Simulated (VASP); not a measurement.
# K (C2/m) in VASP: single point with PBEsol

Aim: the single point of K with PBEsol.

All numbers are computed with VASP 6.6.1; they aren't measurements. Logs are shortened: lines on timing, memory, paths and dates and some standing lists are left out, and cuts for length are marked.

## 1. The cell of the first run

Symmetry: C2/m, No. 12, monoclinic system. Conventional cell: a = 5.046 Å, b = 7.983 Å, c = 4.605 Å, α = 90.00°, β = 118.97°, γ = 90.00°.

## 2. Single point, PBEsol (Cs replaced by K, lengths x 0.899, strained)

INCAR

```
SYSTEM = K
ALGO = Fast
EDIFF = 1E-6
ENCUT = 520
GGA = PS
ISIF = 2
ISMEAR = 0
LASPH = .True.
LCHARG = .False.
LREAL = .False.
LWAVE = .False.
NBANDS = 10
NELM = 80
PREC = Accurate
SIGMA = 0.1
```

KPOINTS

```
k-points
0
Gamma
  12 12 10
  0 0 0
```

POSCAR

```
K
1.0
    2.5226834387     -3.9913776775     -0.0256804499
    2.5226834387      3.9913776775     -0.0256804499
   -2.1891602936      0.0000000000      4.0517057122
K
1
Direct
    0.0000000000      0.0000000000      0.5000000000
```

Potentials or basis: VASP PAW PBE potentials, release 64 (K_sv).

Command:

```
$ cat potpaw_PBE.64/K_sv/POTCAR > POTCAR
$ mpirun -np 1 vasp_std > vasp.out
```

OUTCAR:

```text
SYSTEM = K
   EDIFF = 1E-6
   ENCUT = 520
   GGA = PS
   ISIF = 2
   ISMEAR = 0
   LASPH = .True.
   LREAL = .False.
   NELM = 80
   PREC = Accurate

 ion  position               nearest neighbor table
   1  0.000  0.000  0.500-

  LATTYP: Found a base centered monoclinic cell.
 ALAT       =     5.0456282928
 B/A-ratio  =     1.5821132457
 C/A-ratio  =     0.9127297386
 COS(beta)  =    -0.4842882709

  Lattice vectors:

 A1 = (   2.5226834387,  -3.9913776775,  -0.0256804499)
 A2 = (   2.5226834387,   3.9913776775,  -0.0256804499)
 A3 = (  -2.1891602936,   0.0000000000,   4.0517057122)

Analysis of symmetry for initial positions (statically):
=====================================================================
 Subroutine PRICEL returns:
 Original cell was already a primitive cell.

 Routine SETGRP: Setting up the symmetry group for a
 base centered monoclinic supercell.

 Subroutine GETGRP returns: Found  4 space group operations
 (whereof  4 operations were pure point group operations)
 out of a pool of  4 trial point group operations.

The static configuration has the point symmetry C_2h.

Analysis of symmetry for dynamics (positions and initial velocities):
=====================================================================
 Subroutine PRICEL returns:
 Original cell was already a primitive cell.

 Routine SETGRP: Setting up the symmetry group for a
 base centered monoclinic supercell.

 Subroutine GETGRP returns: Found  4 space group operations
 (whereof  4 operations were pure point group operations)
 out of a pool of  4 trial point group operations.

The dynamic configuration has the point symmetry C_2h.

 Subroutine INISYM returns: Found  4 space group operations
 (whereof  4 operations are pure point group operations),
 and found     1 'primitive' translations

----------------------------------------------------------------------------------------

                                     Primitive cell

  volume of cell :      81.1443

  direct lattice vectors                    reciprocal lattice vectors
     2.522683439 -3.991377678 -0.025680450     0.199297823 -0.125270030  0.107681779
     2.522683439  3.991377678 -0.025680450     0.199297823  0.125270030  0.107681779
    -2.189160294  0.000000000  4.051705712     0.002526372  0.000000000  0.248174647

  length of vectors
     4.721830893  4.721830893  4.605294993     0.258858201  0.258858201  0.248187505

  position of ions in fractional coordinates (direct lattice)
     0.000000000  0.000000000  0.500000000

  ion indices of the primitive-cell ions
   primitive index   ion index
                 1           1
[... 80 lines left out ...]
   POTIM  = 0.5000    time-step for ionic-motion
   TEBEG  =    0.0;   TEEND  =   0.0 temperature during run
   PSTRESS=    0.0 pullay stress
   NELECT =       9.0000    total number of electrons
   NUPDOWN=      -1.0000    fix difference up-down
   EMIN   =  10.00;   EMAX   =-10.00  energy-range for DOS
   EFERMI =   0.00;   METHOD = LEGACY
   ISMEAR =     0;   SIGMA  =   0.10  broadening in eV -4-tet -1-fermi 0-gaus
   EFERMI_NEDOS =   21; number of points for ismear=-14 and -15
   IALGO  =     68    algorithm
   IMIX   =      4    mixing-type and parameters
     AMIX     =   0.40;   BMIX     =  1.00
     AMIX_MAG =   1.60;   BMIX_MAG =  1.00
  volume/ion in A,a.u.               =      81.14       547.59
  Fermi-wavevector in a.u.,A,eV,Ry     =   0.786568  1.486398  8.417778  0.618689
  Thomas-Fermi vector in A             =   1.891133
   LORBIT       =      0    0 simple, 1 ext, 2 COOP (PROOUT), +10 PAW based schemes
   GGA     = PS    functional components
   LHFCALC =     F    Hartree Fock is set to
   AEXX    =    0.0000 exact exchange contribution
   IVDW    =     0    specifies the selected vdW correction
   LEPSILON=     F    determine dielectric tensor
   LRPA    =     F    only Hartree local field effects (RPA)
 non-spin polarized calculation
 RMM-DIIS sequential band-by-band and
 Gauss-broadening in eV      SIGMA  =   0.10
  energy-cutoff  :      520.00
  volume of cell :       81.14
 maximum number of plane-waves:      2204
   NGX = 17   NGY = 17   NGZ = 17

 number of electron       8.9999999 magnetization

 Free energy of the ion-electron system (eV)
  ---------------------------------------------------
  ext. energy  EPLUGINS =         0.00000000
  ---------------------------------------------------
  free energy    TOTEN  =        -1.11606958 eV

  energy without entropy =       -1.11152844  energy(sigma->0) =       -1.11379901

 E-fermi :  -0.3587     XC(G=0):  -5.4578

 val. band max:       -0.3660278762   @ k =   0.2500   0.2500   0.0000
 cond. band min:      -0.3508705565   @ k =   0.1667   0.0833   0.3000
 fundamental gap:      0.0151573197
 Fermi energy:        -0.3586905853

 k-point     1 :       0.0000    0.0000    0.0000
  band No.  band energies     occupation
      1     -32.4330      2.00000
      2     -15.9478      2.00000
      3     -15.9474      2.00000
      4     -15.9473      2.00000
      5      -2.3848      2.00000
      6       3.4319      0.00000
      7       3.9921      0.00000
      8       4.0331      0.00000
      9       4.4082      0.00000
     10       5.1054      0.00000
[... 287 lines left out ...]
 k-point    24 :      -0.4167    0.1667   -0.0000
  band No.  band energies     occupation
      1     -32.4310      2.00000
      2     -15.9835      2.00000
      3     -15.9604      2.00000
      4     -15.9498      2.00000
      5      -0.9998      2.00000
      6       1.7886      0.00000
      7       2.3594      0.00000
      8       4.3522      0.00000
      9       4.6024      0.00000
     10       5.0274      0.00000

 [... further k-points ...]

------------------------ aborting loop because EDIFF is reached ----------------------------------------

  FORCE on cell =-STRESS in cart. coord.  units (eV):
  Direction    XX          YY          ZZ          XY          YZ          ZX
  --------------------------------------------------------------------------------------
  -------------------------------------------------------------------------------------
  Total       -0.1628495     -0.2031500     -0.2159742      0.0000000      0.0000000     -0.0660991
  in kB       -3.2154287     -4.0111541     -4.2643651      0.0000000      0.0000000     -1.3051121
  external PRESSURE =      -3.8303159 kB  Pullay stress =       0.0000000 kB

 VOLUME and BASIS-vectors are now :
 -----------------------------------------------------------------------------
  energy-cutoff  :      520.00
  volume of cell :       81.14
      direct lattice vectors                 reciprocal lattice vectors
     2.522683439 -3.991377678 -0.025680450     0.199297823 -0.125270030  0.107681779
     2.522683439  3.991377678 -0.025680450     0.199297823  0.125270030  0.107681779
    -2.189160294  0.000000000  4.051705712     0.002526372  0.000000000  0.248174647

 POSITION                                       TOTAL-FORCE (eV/Angst)
 -----------------------------------------------------------------------------------
     -1.09458      0.00000      2.02585        -0.000000      0.000000      0.000000
 -----------------------------------------------------------------------------------
    total drift:                               -0.000000     -0.000000      0.000000

  FREE ENERGIE OF THE ION-ELECTRON SYSTEM (eV)
  ---------------------------------------------------
  free  energy   TOTEN  =        -1.1160695779 eV

  energy  without entropy=       -1.1115284391  energy(sigma->0) =       -1.11379901
```

Wall time 2.5 min (1 thread of Intel Xeon Platinum 8488C (Sapphire Rapids), shared host); peak memory 0.43 GiB.

Results:

* Free energy: -1.1161 eV
* Pressure: -0.4 GPa
* Band gap on the k mesh: zero (an odd number of electrons rules out a gap without spin polarisation)

Stress tensor (GPa, compression positive):
```
-0.32  0.00 -0.13
 0.00 -0.40  0.00
-0.13  0.00 -0.43
```

Caveat: the cell differs from its parent crystal (Cs replaced by K, lengths x 0.899, strained); the PAW data sets were made with another functional, which shifts forces and pressure a little.
